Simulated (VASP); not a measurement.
Input of a VASP 6.6.1 run:

INCAR

```
ALGO = Normal
DIPOL = 0.5 0.5 0.500
EDIFF = 1E-7
EDIFFG = -0.01
ENCUT = 520
GGA = PE
IBRION = 2
IDIPOL = 3
ISIF = 2
ISMEAR = 1
LASPH = True
LCHARG = False
LDIPOL = True
LREAL = False
LWAVE = False
NELM = 100
NSW = 80
PREC = Accurate
SIGMA = 0.1
```

Contents of KPOINTS:

```
k-points
0
Gamma
  12 12 1
```

File POSCAR:

```
ZrN
1.0
    3.2244069000      0.0000000000      0.0000000000
    0.0000000000      3.2244069000      0.0000000000
    0.0000000000      0.0000000000     20.8400000000
Zr N
4 4
Direct
    0.0000000000      0.0000000000      0.3358925144
    0.5000000000      0.5000000000      0.4452975048
    0.0000000000      0.0000000000      0.5547024952
    0.5000000000      0.5000000000      0.6641074856
    0.5000000000      0.5000000000      0.3358925144
    0.0000000000      0.0000000000      0.4452975048
    0.5000000000      0.5000000000      0.5547024952
    0.0000000000      0.0000000000      0.6641074856
```

Potentials or basis: VASP PAW PBE potentials, release 64 (Zr_sv, N).

The run is started by

```bash
$ cat potpaw_PBE.64/Zr_sv/POTCAR potpaw_PBE.64/N/POTCAR > POTCAR
$ mpirun -np 1 vasp_std > vasp.out
```

What does it give for the energy gained by relaxing?

28.0 meV/atom.

Predict the band gap on the k mesh.

zero (bands 34 and 35 overlap by 2.70 eV).

Final structure:
```xyz
8
Lattice="3.2244 0.0000 0.0000 0.0000 3.2244 0.0000 0.0000 0.0000 20.8400" Properties=species:S:1:pos:R:3 pbc="T T T"
Zr    0.0000    0.0000    7.0700
Zr    1.6122    1.6122    9.2822
Zr    0.0000    0.0000   11.5578
Zr    1.6122    1.6122   13.7700
N     1.6122    1.6122    6.9105
N     0.0000    0.0000    9.2442
N     1.6122    1.6122   11.5958
N     0.0000    0.0000   13.9295
```

Timing: the PBE relaxation behind this (8 atoms in its input) took 17 min of wall time on one MPI rank of Intel Xeon 6975P-C (Granite Rapids). The host was shared, so the time is rough.
